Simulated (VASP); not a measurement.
Here is a VASP 6.6.1 calculation.

INCAR

```
ALGO = Normal ; EDIFF = 1E-8
ENCUT = 600 ; GGA = PS
IBRION = 6 ; ISIF = 3
ISMEAR = 0 ; LASPH = T
LCHARG = F ; LREAL = F
LWAVE = F ; NELM = 80
NFREE = 2 ; NSW = 1
POTIM = 0.015 ; PREC = Accurate
SIGMA = 0.01
```

Contents of KPOINTS:

```
k-points
0
Gamma
  8 8 8
```

Contents of POSCAR:

```
TePb
1.0
    0.0000000000      3.1991779221      3.1991779221
    3.1991779221      0.0000000000      3.1991779221
    3.1991779221      3.1991779221      0.0000000000
Te Pb
1 1
Direct
    0.5000000000      0.5000000000      0.5000000000
    0.0000000000      0.0000000000      0.0000000000
```

Potentials or basis: VASP PAW PBE potentials, release 64 (Te, Pb_d).

Run with:

```sh
$ cat potpaw_PBE.64/Te/POTCAR potpaw_PBE.64/Pb_d/POTCAR > POTCAR
$ mpirun -np 1 vasp_std > vasp.out
```

(1) Estimate the elastic constants C11, C12, C44.

(2) Predict the Voigt bulk modulus.

(3) What does it give for the highest phonon frequency at Γ, LO-TO splitting left out?

## Answers

(1) 139, 5, 15 GPa.

(2) 50 GPa.

(3) 50 cm⁻¹.

Note on the elastic constants: the cell is under a pressure of 1.0 GPa, the mean of the first three numbers on OUTCAR's first "in kB" line. By convention, VASP's IBRION = 6 tables give the curvature of the energy in logarithmic strain, while the moduli and stability follow from the slopes of stress against strain. In a stressed cell the two differ by the pressure in the nine constants of the upper-left block (C11, C12, …, C33). So 1.0 GPa was added to those nine, and the others, such as C44, are unchanged. That makes C11 139 GPa in place of 138, and the Voigt bulk modulus 50 GPa in place of 49.

Caveat: the PAW data sets were made with another functional, which shifts forces and pressure a little.

Cost: the PBEsol elastic-constant run behind this (2 atoms in its input) took 22 min of wall time on one MPI rank of Intel Xeon Platinum 8375C (Ice Lake). The host was shared with other jobs, which can slow a run.
